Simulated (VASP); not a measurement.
# P in VASP: single point with PBE0

Aim: the single point of P with PBE0.

Program: VASP 6.6.1. These are calculated values, not measurements. Logs are shortened: lines on timing, memory, paths and dates and some standing lists are left out, and cuts for length are marked.

## 1. The cell of the first run

The cell holds a sheet with vacuum, 4 atoms: a = 3.284 Å, b = 4.326 Å, c = 18.126 Å, α = 90.00°, β = 90.00°, γ = 90.00°.

## 2. Single point, PBE0

Input file POSCAR:

```
P
1.0
    3.2841012764      0.0000000000      0.0000000000
    0.0000000000      4.3259533917      0.0000000000
    0.0000000000      0.0000000000     18.1262871622
P
4
Direct
    0.0000000000      0.0786216009      0.4413479676
    0.5000000000      0.4213783991      0.4413479676
    0.5000000000      0.5786216009      0.5586520324
    0.0000000000      0.9213783991      0.5586520324
```

Input file INCAR.step1:

```
ALGO     = Normal         # electronic algorithm
DIPOL    = 0.5 0.5 0.500
EDIFF    = 1E-5           # SCF threshold, eV
ENCUT    = 400            # plane-wave cutoff, eV
GGA      = PE             # functional
GGA_COMPAT= False        
IDIPOL   = 3            
ISIF     = 2              # what is computed and relaxed
ISMEAR   = 0              # smearing method
LASPH    = True           # aspherical terms in the spheres
LCHARG   = False          # write CHGCAR
LDIPOL   = True         
LREAL    = False          # projectors in reciprocal space
LWAVE    = True           # write WAVECAR
NBANDS   = 18             # bands
NELM     = 120            # most SCF steps
NELMDL   = -8           
PREC     = Accurate       # precision mode
SIGMA    = 0.03           # smearing width, eV
```

Input file INCAR.step2:

```
AEXX     = 0.25           # exact-exchange fraction
ALGO     = Normal         # electronic algorithm
DIPOL    = 0.5 0.5 0.500
EDIFF    = 1E-6           # SCF threshold, eV
ENCUT    = 400            # plane-wave cutoff, eV
GGA      = PE             # functional
GGA_COMPAT= False        
IDIPOL   = 3            
ISIF     = 2              # what is computed and relaxed
ISMEAR   = 0              # smearing method
ISTART   = 1            
LASPH    = True           # aspherical terms in the spheres
LCHARG   = False          # write CHGCAR
LDIPOL   = True         
LHFCALC  = True           # exact exchange
LREAL    = False          # projectors in reciprocal space
LWAVE    = False          # write WAVECAR
NBANDS   = 18             # bands
NELM     = 120            # most SCF steps
PREC     = Accurate       # precision mode
PRECFOCK = Normal       
SIGMA    = 0.03           # smearing width, eV
```

Input file KPOINTS:

```
k-points
0
Gamma
  6 4 1
```

Potentials or basis: VASP PAW PBE potentials, release 64 (P).

Run with:

```
$ cat potpaw_PBE.64/P/POTCAR > POTCAR
$ cp INCAR.step1 INCAR
$ mpirun -np 1 vasp_std > vasp.out
$ cp INCAR.step2 INCAR
$ mpirun -np 1 vasp_std > vasp.out
```

OUTCAR:

```text
AEXX = 0.25
   EDIFF = 1E-6
   ENCUT = 400
   GGA = PE
   ISIF = 2
   ISMEAR = 0
   ISTART = 1
   LASPH = True
   LHFCALC = True
   LREAL = False
   NELM = 120
   PREC = Accurate
   PRECFOCK = Normal

 ion  position               nearest neighbor table
   1  0.000  0.079  0.441-   2 2.21   2 2.21   4 2.23
   2  0.500  0.421  0.441-   1 2.21   1 2.21   3 2.23
   3  0.500  0.579  0.559-   4 2.21   4 2.21   2 2.23
   4  0.000  0.921  0.559-   3 2.21   3 2.21   1 2.23

  LATTYP: Found a simple orthorhombic cell.
 ALAT       =     3.2841012764
 B/A-ratio  =     1.3172411651
 C/A-ratio  =     5.5194056567

  Lattice vectors:

 A1 = (   3.2841012764,   0.0000000000,   0.0000000000)
 A2 = (   0.0000000000,   4.3259533917,   0.0000000000)
 A3 = (   0.0000000000,   0.0000000000,  18.1262871622)

Analysis of symmetry for initial positions (statically):
=====================================================================
 Subroutine PRICEL returns:
 Original cell was already a primitive cell.

 Routine SETGRP: Setting up the symmetry group for a
 simple orthorhombic supercell.

 Subroutine GETGRP returns: Found  8 space group operations
 (whereof  4 operations were pure point group operations)
 out of a pool of  8 trial point group operations.

The static configuration has the point symmetry C_2h.
 The point group associated with its full space group is D_2h.

Analysis of symmetry for dynamics (positions and initial velocities):
=====================================================================
 Subroutine PRICEL returns:
 Original cell was already a primitive cell.

 Routine SETGRP: Setting up the symmetry group for a
 simple orthorhombic supercell.

 Subroutine GETGRP returns: Found  8 space group operations
 (whereof  4 operations were pure point group operations)
 out of a pool of  8 trial point group operations.

The dynamic configuration has the point symmetry C_2h.
 The point group associated with its full space group is D_2h.

 Subroutine INISYM returns: Found  8 space group operations
 (whereof  4 operations are pure point group operations),
 and found     1 'primitive' translations

----------------------------------------------------------------------------------------

                                     Primitive cell

  volume of cell :     257.5178

  direct lattice vectors                    reciprocal lattice vectors
     3.284101276  0.000000000  0.000000000     0.304497309  0.000000000  0.000000000
     0.000000000  4.325953392  0.000000000     0.000000000  0.231162916  0.000000000
     0.000000000  0.000000000 18.126287162     0.000000000  0.000000000  0.055168496

  length of vectors
     3.284101276  4.325953392 18.126287162     0.304497309  0.231162916  0.055168496

  position of ions in fractional coordinates (direct lattice)
     0.000000000  0.078621601  0.441347968
     0.500000000  0.421378399  0.441347968
     0.500000000  0.578621601  0.558652032
     0.000000000  0.921378399  0.558652032

  ion indices of the primitive-cell ions
   primitive index   ion index
                 1           1
                 2           2
                 3           3
                 4           4

----------------------------------------------------------------------------------------

 KPOINTS: k-points

Automatic generation of k-mesh.
 Grid dimensions read from file:
 generate k-points for:    6    4    1

 Generating k-lattice:

  Cartesian coordinates                     Fractional coordinates (reciprocal lattice)
     0.050749551  0.000000000  0.000000000     0.166666667  0.000000000  0.000000000
     0.000000000  0.057790729  0.000000000     0.000000000  0.250000000  0.000000000
     0.000000000  0.000000000  0.055168496     0.000000000  0.000000000  1.000000000

  Length of vectors
     0.050749551  0.057790729  0.055168496

  Shift w.r.t. Gamma in fractional coordinates (k-lattice)
     0.000000000  0.000000000  0.000000000

 Subroutine IBZKPT returns following result:
 ===========================================

 Found     12 irreducible k-points:

 Following reciprocal coordinates:
            Coordinates               Weight
  0.000000  0.000000  0.000000      1.000000
  0.166667  0.000000  0.000000      2.000000
  0.333333  0.000000  0.000000      2.000000
  0.500000  0.000000  0.000000      1.000000
  0.000000  0.250000  0.000000      2.000000
  0.166667  0.250000  0.000000      4.000000
  0.333333  0.250000  0.000000      4.000000
  0.500000  0.250000  0.000000      2.000000
  0.000000  0.500000  0.000000      1.000000
  0.166667  0.500000  0.000000      2.000000
  0.333333  0.500000  0.000000      2.000000
  0.500000  0.500000  0.000000      1.000000
   k-points           NKPTS =     12   k-points in BZ     NKDIM =     24   number of bands    NBANDS=     18
   number of dos      NEDOS =    301   number of ions     NIONS =      4
   total plane-waves  NPLWV =  80640
   dimension x,y,z NGX =    24 NGY =   28 NGZ =  120
   dimension x,y,z NGXF=    48 NGYF=   56 NGZF=  240
   ions per type =               4
   NGX,Y,Z   is equivalent  to a cutoff of  12.15, 10.76, 11.01 a.u.
   NGXF,Y,Z  is equivalent  to a cutoff of  24.30, 21.52, 22.01 a.u.
 SYSTEM =  unknown system
   PREC   = accura    normal or accurate (medium, high low for compatibility)
   ISTART =      1    job   : 0-new  1-cont  2-samecut
   ICHARG =      0    charge: 1-file 2-atom 10-const
   ISPIN  =      1    spin polarized calculation?
   LNONCOLLINEAR =      F non collinear calculations
   LSORBIT =      F    spin-orbit coupling
   LASPH  =      T    aspherical Exc in radial PAW
   ENCUT  =  400.0 eV  29.40 Ry    5.42 a.u.   5.36  7.05 29.56*2*pi/ulx,y,z
   NELM   =    120;   NELMIN=  2; NELMDL=  0     # of ELM steps
   EDIFF  = 0.1E-05   stopping-criterion for ELM
   LREAL  =      F    real-space projection
   EDIFFG = 0.1E-04   stopping-criterion for IOM
   NSW    =      0    number of steps for IOM
   IBRION =     -1    ionic relax: 0-MD 1-quasi-New 2-CG
   NFREE  =      0    steps in history (QN), initial steepest desc. (CG)
   ISIF   =      2    stress and relaxation
   ISYM   =      3    0-nonsym 1-usesym 2-fastsym
   POTIM  = 0.5000    time-step for ionic-motion
   TEBEG  =    0.0;   TEEND  =   0.0 temperature during run
   PSTRESS=    0.0 pullay stress
   NELECT =      20.0000    total number of electrons
   NUPDOWN=      -1.0000    fix difference up-down
   EMIN   =  10.00;   EMAX   =-10.00  energy-range for DOS
   EFERMI =   0.00;   METHOD = LEGACY
   ISMEAR =     0;   SIGMA  =   0.03  broadening in eV -4-tet -1-fermi 0-gaus
   EFERMI_NEDOS =   21; number of points for ismear=-14 and -15
   IALGO  =     38    algorithm
   IMIX   =      1    mixing-type and parameters
     AMIX     =   0.40;   BMIX     =  1.00
     AMIX_MAG =   1.60;   BMIX_MAG =  1.00
  volume/ion in A,a.u.               =      64.38       434.45
  Fermi-wavevector in a.u.,A,eV,Ry     =   0.698472  1.319921  6.637783  0.487863
  Thomas-Fermi vector in A             =   1.782085
   LORBIT       =      0    0 simple, 1 ext, 2 COOP (PROOUT), +10 PAW based schemes
   GGA     = PE    functional components
   LHFCALC =     T    Hartree Fock is set to
   PRECFOCK=normal    Normal, Fast or Accurate (Low or Medium for compatibility)
   ENCUT4O =  -1.0   cutoff for four orbital integrals eV
   NKREDX  =     1    reduce k-point grid by
   NKREDY  =     1    reduce k-point grid by
   NKREDZ  =     1    reduce k-point grid by
   AEXX    =    0.2500 exact exchange contribution
   HFSCREEN=    0.0000 screening length (either q_TF or 0.3 A-1)
   HFSCREENC=   0.0000 screening length for correlation (either q_TF or 0.3 A-1)
   ENCUTFOCK=  -1.0 apply spherical cutoff to Coloumb kernel
   IVDW    =     0    specifies the selected vdW correction
   LEPSILON=     F    determine dielectric tensor
   LRPA    =     F    only Hartree local field effects (RPA)
 non-spin polarized calculation
 Gauss-broadening in eV      SIGMA  =   0.03
  energy-cutoff  :      400.00
  volume of cell :      257.52
 maximum number of plane-waves:      4726
 NGX is ok and might be reduce to    24

 number of electron      20.0000004 magnetization

 dipolmoment           0.000000      0.000000     -0.000000 electrons x Angstroem

 Free energy of the ion-electron system (eV)
  ---------------------------------------------------
  ext. energy  EPLUGINS =         0.00000000
  ---------------------------------------------------
  free energy    TOTEN  =       -28.02994071 eV

  energy without entropy =      -28.02994071  energy(sigma->0) =      -28.02994071

 E-fermi :  -2.1468     XC(G=0):  -2.6626

 val. band max:       -2.3553553586   @ k =   0.0000   0.0000   0.0000
 cond. band min:      -0.3580886973   @ k =   0.0000   0.0000   0.0000
 fundamental gap:      1.9972666613
 Fermi energy:        -2.1467634375

 k-point     1 :       0.0000    0.0000    0.0000
  band No.  band energies     occupation
      1     -19.3991      2.00000
      2     -16.3924      2.00000
      3     -12.3112      2.00000
      4      -8.8837      2.00000
      5      -7.8246      2.00000
      6      -7.3009      2.00000
[... 10 lines left out ...]
     17       4.0186      0.00000
     18       4.7505      0.00000

 k-point     2 :       0.1667    0.0000    0.0000
  band No.  band energies     occupation
      1     -19.0296      2.00000
      2     -16.0067      2.00000
      3     -12.6360      2.00000
      4      -8.5891      2.00000
      5      -7.9628      2.00000
      6      -7.6039      2.00000
[... 10 lines left out ...]
     17       4.2684      0.00000
     18       4.4160      0.00000

 k-point     3 :       0.3333    0.0000    0.0000
  band No.  band energies     occupation
      1     -17.9397      2.00000
      2     -14.8575      2.00000
      3     -14.1290      2.00000
      4     -10.4733      2.00000
      5      -8.1904      2.00000
      6      -7.8492      2.00000
[... 160 lines left out ...]
 k-point    11 :       0.3333    0.5000    0.0000
  band No.  band energies     occupation
      1     -16.5939      2.00000
      2     -16.5939      2.00000
      3     -12.2356      2.00000
      4     -12.2356      2.00000
      5      -9.0447      2.00000
      6      -9.0447      2.00000
[... 10 lines left out ...]
     17       6.5264      0.00000
     18       6.5264      0.00000

 k-point    12 :       0.5000    0.5000    0.0000
  band No.  band energies     occupation
      1     -15.6667      2.00000
      2     -15.6667      2.00000
      3     -13.3251      2.00000
      4     -13.3251      2.00000
      5      -8.0432      2.00000
      6      -8.0432      2.00000
[... 10 lines left out ...]
     17       5.2881      0.00000
     18       5.2881      0.00000

------------------------ aborting loop because EDIFF is reached ----------------------------------------

 vacuum level on the upper side and lower side of the slab       (xc-potential included)        -0.006        -0.006

  FORCE on cell =-STRESS in cart. coord.  units (eV):
  Direction    XX          YY          ZZ          XY          YZ          ZX
  --------------------------------------------------------------------------------------
  -------------------------------------------------------------------------------------
  Total        0.7923810      0.6407268     -0.9321928      0.0000000      0.0000000      0.0000000
  in kB        4.9298920      3.9863573     -5.7997477      0.0000000      0.0000000      0.0000000
  external PRESSURE =       1.0388339 kB  Pullay stress =       0.0000000 kB

 VOLUME and BASIS-vectors are now :
 -----------------------------------------------------------------------------
  energy-cutoff  :      400.00
  volume of cell :      257.52
      direct lattice vectors                 reciprocal lattice vectors
     3.284101276  0.000000000  0.000000000     0.304497309  0.000000000  0.000000000
     0.000000000  4.325953392  0.000000000     0.000000000  0.231162916  0.000000000
     0.000000000  0.000000000 18.126287162     0.000000000  0.000000000  0.055168496

 POSITION                                       TOTAL-FORCE (eV/Angst)
 -----------------------------------------------------------------------------------
      0.00000      0.34011      8.00000        -0.000000      0.274910      0.201841
      1.64205      1.82286      8.00000         0.000000     -0.274910      0.201841
      1.64205      2.50309     10.12629        -0.000000      0.274910     -0.201841
      0.00000      3.98584     10.12629         0.000000     -0.274910     -0.201841
 -----------------------------------------------------------------------------------
    total drift:                                0.000000     -0.000000     -0.000000

  FREE ENERGIE OF THE ION-ELECTRON SYSTEM (eV)
  ---------------------------------------------------
  free  energy   TOTEN  =       -28.0299407119 eV

  energy  without entropy=      -28.0299407119  energy(sigma->0) =      -28.02994071

 vacuum level on the upper side and lower side of the slab         3.217         3.217
```

Run time: 25 min. Hardware: 1 thread of Intel Xeon 8259CL, shared host; peak memory 0.31 GiB.

What came out:

```
Free energy            : -28.0299 eV
Largest force          : 0.341 eV/Å
Band gap on the k mesh : 2.00 eV
```

Forces on the atoms (eV/Å):
```
P    0.000  0.275  0.202
P    0.000 -0.275  0.202
P    0.000  0.275 -0.202
P    0.000 -0.275 -0.202
```

Levels at points of the mesh, in eV from the valence-band top:
| k point | band 7 | band 8 | band 9 | band 10 | band 11 | band 12 | band 13 | band 14 |
| --- | --- | --- | --- | --- | --- | --- | --- | --- |
| (0.00, 0.00, 0.00) | -3.92 | -2.27 | -1.96 | 0.00 | 2.00 | 2.96 | 4.40 | 5.30 |
| (0.50, 0.00, 0.00) | -3.10 | -3.10 | -2.31 | -2.31 | 2.77 | 2.77 | 3.20 | 3.20 |
| (0.00, 0.50, 0.00) | -2.84 | -2.84 | -0.95 | -0.95 | 3.61 | 3.61 | 4.99 | 4.99 |
| (0.50, 0.50, 0.00) | -5.61 | -5.61 | -1.65 | -1.65 | 3.91 | 3.91 | 6.35 | 6.35 |

Caveat: the PAW data sets were made with another functional, which shifts forces and pressure a little.
